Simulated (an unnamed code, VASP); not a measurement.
# One calculation of SnO2, two programs

```
Sn O
1.0
    -1.99954    2.14951    5.10209
     1.99954   -2.14951    5.10209
     1.99954    2.14951   -5.10209
Sn O
2 4
Direct
  0.75000 0.25000 0.50000
  0.00000 0.00000 0.00000
  0.79637 0.79637 0.00000
  0.95363 0.45363 0.50000
  0.20363 0.20363 0.00000
  0.54637 0.04637 0.50000
```

Change from the starting cell: strain +0.0750 x Voigt [0, 1, 0, 0, 0, 0], atoms carried along.

Alike in both runs: task single point; functional r2SCAN; k mesh 10 × 10 × 10; occupations gaussian, width 0.05 eV; no spin polarisation.

|  | VASP | unnamed code |
| --- | --- | --- |
| version | VASP 6.6.1 | unnamed code |
| potentials or method | VASP PAW PBE potentials, release 64 (Sn_d, O) | scalar-relativistic, plane waves, PAW |
| plane-wave cutoff (eV) | 520 | 500 |
| valence electrons in the cell | 52 | 52 |

|  | VASP | unnamed code | unnamed code less VASP |
| --- | --- | --- | --- |
| gap on the k mesh at the Fermi level (eV) | 1.73 | 1.72 | -0.010 |
| least direct gap on the mesh (eV) | 1.80 | 1.79 | -0.010 |
| pressure (GPa) | -8.5 | -9.3 | -0.79 |
| traceless stress, the component that is largest in VASP (GPa) | -10.43 | -10.00 | +0.432 |
| rms of the force components (eV/Å) | 0.453 | 0.454 | +0.0015 |

VASP's potentials were made for PBE, not for r2SCAN. Atom by atom the forces differ by 0.026 eV/Å (rms over components). The functional is the same, so the differences come from potentials, cutoffs and numerics.

Cost of the runs:

|  | VASP | unnamed code |
| --- | --- | --- |
| wall time | not given | 44 s |
| run on | 1 core | 1 thread |
| processor | Intel Xeon 8259CL | Intel Xeon at 2.7 GHz |
| launch command | `mpirun -np 1 vasp_std > vasp.out` | `dft run input.yaml --threads 1 --pin off --max-ram 2560MiB --backend cpu --events-out ev --progress --plain --runs-dir out` |

Each run was timed once on a shared host, so it is rough. A run may also have computed things that aren't shown. The unnamed code was a development build. These times show the scale of the cost.
